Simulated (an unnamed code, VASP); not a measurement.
Ti: VASP beside the unnamed code

File INCAR:

```
SYSTEM = Ti
ALGO = All
EDIFF = 1E-6
ENCUT = 550
GGA = PS
GGA_COMPAT = .False.
ISEARCH = 1
ISIF = 2
ISMEAR = 0
KPAR = 4
LASPH = .True.
LCHARG = .False.
LREAL = .False.
LWAVE = .False.
NBANDS = 84
NELM = 300
PREC = Accurate
SIGMA = 0.1
```

Contents of KPOINTS:

```
k-points
0
Gamma
  3 3 3
  0 0 0
```

POSCAR

```
Ti
1.0
    3.3260714170      1.9203082280      5.6722893853
   -3.3260714170      1.9203082280      5.6722893853
    0.0000000000     -3.8406164558      5.6722893853
Ti
12
Direct
    0.0101900000      0.6536100000      0.0101900000
    0.0101900000      0.0101900000      0.6536100000
    0.6536100000      0.0101900000      0.0101900000
    0.9898100000      0.3463900000      0.9898100000
    0.3463900000      0.9898100000      0.9898100000
    0.9898100000      0.9898100000      0.3463900000
    0.2211800000      0.6306000000      0.2211800000
    0.2211800000      0.2211800000      0.6306000000
    0.6306000000      0.2211800000      0.2211800000
    0.7788200000      0.3694000000      0.7788200000
    0.3694000000      0.7788200000      0.7788200000
    0.7788200000      0.7788200000      0.3694000000
```

Input for the unnamed code:

```yaml
crystal:
  lattice:
    - [3.326071417, 1.920308228, 5.6722893853]
    - [-3.326071417, 1.920308228, 5.6722893853]
    - [0.0, -3.8406164558, 5.6722893853]
  atoms:
    - { symbol: Ti, position: [0.01019, 0.65361, 0.01019] }
    - { symbol: Ti, position: [0.01019, 0.01019, 0.65361] }
    - { symbol: Ti, position: [0.65361, 0.01019, 0.01019] }
    - { symbol: Ti, position: [0.98981, 0.34639, 0.98981] }
    - { symbol: Ti, position: [0.34639, 0.98981, 0.98981] }
    - { symbol: Ti, position: [0.98981, 0.98981, 0.34639] }
    - { symbol: Ti, position: [0.22118, 0.6306, 0.22118] }
    - { symbol: Ti, position: [0.22118, 0.22118, 0.6306] }
    - { symbol: Ti, position: [0.6306, 0.22118, 0.22118] }
    - { symbol: Ti, position: [0.77882, 0.3694, 0.77882] }
    - { symbol: Ti, position: [0.3694, 0.77882, 0.77882] }
    - { symbol: Ti, position: [0.77882, 0.77882, 0.3694] }
basis:
  ecutwfc: 420
kpoints:
  mp_grid: { grid: [3, 3, 3] }
hamiltonian:
  xc: pbesol
scf:
  occupations: { method: gaussian, width: 0.1 }
  lower_state_search: "off"
output:
  forces: true
  stress: true
  eigenvalues: true
```

Alike in both runs: task single point; functional PBEsol; k mesh 3 × 3 × 3; occupations gaussian, width 0.1 eV; no spin polarisation.

|  | VASP | unnamed code |
| --- | --- | --- |
| version | VASP 6.6.1 | unnamed code |
| potentials or method | VASP PAW PBE potentials, release 64 (Ti_sv) | scalar-relativistic, plane waves, PAW |
| plane-wave cutoff (eV) | 550 | 420 |
| valence electrons in the cell | 144 | 144 |

```csv
,VASP,unnamed code,unnamed code less VASP
gap on the k mesh at the Fermi level (eV),none,none,-
pressure (GPa),21.1,21.1,-0.07
"traceless stress, the component that is largest in VASP (GPa)",4.98,4.89,-0.084
rms of the force components (eV/Å),1.440,1.443,+0.0031
```

VASP's potentials were made for PBE, not for PBEsol. Atom by atom the forces differ by 0.029 eV/Å (rms over components). A gap of «none» marks a metal or a gap that the smearing closes. The functional is the same, so the differences come from potentials, cutoffs and numerics.

The k mesh is coarse, so the values compare programs but aren't converged.
